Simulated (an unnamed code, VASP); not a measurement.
CsCl in VASP and in the unnamed code

Contents of POSCAR:

```
CsCl
1.0
    4.1368327747      0.0000000000      0.0000000000
    0.0000000000      4.1368327747      0.0000000000
    0.0000000000      0.0000000000      4.1368327747
Cs Cl
1 1
Direct
    0.0000000000      0.0000000000      0.0000000000
    0.5000000000      0.5000000000      0.5000000000
```

Contents of INCAR.step1:

```
ALGO     = Normal         # electronic algorithm
EDIFF    = 1E-5           # SCF threshold, eV
ENCUT    = 440            # plane-wave cutoff, eV
GGA      = PE             # functional
GGA_COMPAT= F            
ISIF     = 2              # what is computed and relaxed
ISMEAR   = 0              # smearing method
LASPH    = T              # aspherical terms in the spheres
LCHARG   = F              # write CHGCAR
LREAL    = F              # projectors in reciprocal space
LWAVE    = T              # write WAVECAR
NBANDS   = 15             # bands
NELM     = 120            # most SCF steps
PREC     = Accurate       # precision mode
SIGMA    = 0.01           # smearing width, eV
```

File INCAR.step2:

```
AEXX     = 0.25           # exact-exchange fraction
ALGO     = Normal         # electronic algorithm
EDIFF    = 1E-6           # SCF threshold, eV
ENCUT    = 440            # plane-wave cutoff, eV
GGA_COMPAT= F            
ISIF     = 2              # what is computed and relaxed
ISMEAR   = 0              # smearing method
ISTART   = 1            
LASPH    = T              # aspherical terms in the spheres
LCHARG   = F              # write CHGCAR
LHFCALC  = T              # exact exchange
LMIXTAU  = T            
LREAL    = F              # projectors in reciprocal space
LWAVE    = F              # write WAVECAR
METAGGA  = R2SCAN         # meta-GGA
NBANDS   = 15             # bands
NELM     = 120            # most SCF steps
PREC     = Accurate       # precision mode
PRECFOCK = Normal       
SIGMA    = 0.01           # smearing width, eV
```

KPOINTS

```
k-points
0
Gamma
  4 4 4
```

Input for the unnamed code:

```yaml
crystal:
  lattice:
    - [4.1368327747, 0.0, 0.0]
    - [0.0, 4.1368327747, 0.0]
    - [0.0, 0.0, 4.1368327747]
  atoms:
    - { symbol: Cs, position: [0.0, 0.0, 0.0] }
    - { symbol: Cl, position: [0.5, 0.5, 0.5] }
kpoints:
  mp_grid: { grid: [4, 4, 4] }
  band_path:
    path: [[0.0, 0.0, 0.0], [0.0, 0.5, 0.0], [0.5, 0.5, 0.0], [0.5, 0.5, 0.5]]
    npoints: 1
hamiltonian:
  xc: r2scan0
scf:
  occupations: { method: fixed }
  n_extra_bands: 4
output:
  forces: true
  stress: true
  eigenvalues: true
```

Alike in both runs: task single point; functional r2SCAN0; k mesh 4 × 4 × 4; no spin polarisation.

|  | VASP | unnamed code |
| --- | --- | --- |
| version | VASP 6.6.1 | unnamed code |
| potentials or method | VASP PAW PBE potentials, release 64 (Cs_sv, Cl) | plane waves, PAW |
| plane-wave cutoff (eV) | 440 | 500 |
| occupations | gaussian, width 0.01 eV | fixed |
| valence electrons in the cell | 16 | 16 |

The unnamed code gave:

* gap on the k mesh at the Fermi level (eV): 7.72
* pressure (GPa): -0.1

What did VASP give for the same quantities?

gap on the k mesh at the Fermi level (eV): 7.72; pressure (GPa): -0.2.

VASP's potentials were made for PBE, not for r2SCAN0. The unnamed code's warnings: stress exchange threshold loose, stress scf threshold loose.

Spin-orbit coupling is off throughout.

Cost of the runs:

- unnamed code: 29 s of wall time on 2 threads of an Arm Neoverse V2, started by `dft run input.yaml --threads 2 --pin off --max-ram 2211MiB --backend cpu --events-out ev --progress --plain --runs-dir out`.

Each time is that of a single run on a shared host, so it is rough. A time includes anything else that the run computed. The unnamed code was a development build.
